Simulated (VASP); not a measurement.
# C: single point with r2SCAN

C:

```xyz
8
Lattice="3.2688 -0.0175 0.1699 0.0175 -3.7901 0.0535 -0.1699 0.0535 -3.5722" Properties=species:S:1:pos:R:3 pbc="T T T"
C     1.6646    0.0020    0.0879
C    -0.0341   -1.8857   -0.0269
C    -0.0298   -0.0328   -1.7489
C     1.5285   -1.8434   -1.6931
C     2.3231   -2.8140   -2.5140
C     0.6413   -0.8834   -2.6740
C     0.8210   -2.8761   -0.7962
C     2.4345   -0.9287   -0.6812
```

This cell differs from its parent crystal: atoms moved at random and the cell strained at random.

- Program: VASP 6.6.1
- Task: single point
- Functional: r2SCAN
- Potentials or basis: VASP PAW PBE potentials, release 64 (C)
- Cutoff: 660 eV
- k mesh: 6 × 6 × 6
- Occupations: gaussian, width 0.05 eV
- Spin: no spin polarisation

```yaml
Pressure: 19.1 GPa
Largest_force: 4.481 eV/Å
Band_gap_on_the_k_mesh: 1.08 eV
```

Forces in eV/Å, atoms in the order of the input:
```
C   -1.724  0.834  1.308
C    1.468 -1.366  2.514
C   -2.298  2.684 -0.207
C    0.915 -1.544  0.583
C    0.495  0.998  0.480
C    2.288 -2.006  0.984
C   -0.744  2.023 -1.504
C   -0.399 -1.623 -4.158
```

Stress tensor (GPa, compression positive):
```
 90.07   1.74 -67.12
  1.74 -56.22  16.07
-67.12  16.07  23.37
```

Levels at points of the mesh, in eV from the valence-band top:
| k point | band 13 | band 14 | band 15 | band 16 | band 17 | band 18 | band 19 | band 20 |
| --- | --- | --- | --- | --- | --- | --- | --- | --- |
| (0.00, 0.00, 0.00) | -5.77 | -2.64 | -1.28 | 0.00 | 1.22 | 2.20 | 2.31 | 3.72 |
| (0.50, 0.00, 0.00) | -6.47 | -6.29 | -4.74 | -4.67 | 1.79 | 1.81 | 8.40 | 8.94 |
| (0.00, 0.50, 0.00) | -6.07 | -5.48 | -4.23 | -3.20 | 4.13 | 4.28 | 7.03 | 7.65 |
| (0.50, 0.50, 0.00) | -5.35 | -4.67 | -4.21 | -3.99 | 5.65 | 6.74 | 7.21 | 7.42 |
| (0.00, 0.00, 0.50) | -6.06 | -5.78 | -4.95 | -4.73 | 3.57 | 3.68 | 7.76 | 7.88 |
| (0.50, 0.00, 0.50) | -4.00 | -3.84 | -3.32 | -2.28 | 6.47 | 7.01 | 7.58 | 8.44 |
| (0.00, 0.50, 0.50) | -6.01 | -5.71 | -5.49 | -5.36 | 4.50 | 4.78 | 5.34 | 5.54 |
| (0.50, 0.50, 0.50) | -3.65 | -3.32 | -2.85 | -2.03 | 3.90 | 4.95 | 5.01 | 5.68 |

Wall time 6.3 min on 1 thread of Oxide Virtual Turin-like Processor, with other jobs on the host, peak memory 0.21 GiB.

Caveat: the cell differs from its parent crystal (atoms moved at random and the cell strained at random); the stress differs along the axes, from -56 to 90 GPa; the PAW data sets were made with another functional, which shifts forces and pressure a little. A k mesh can miss the band edges.
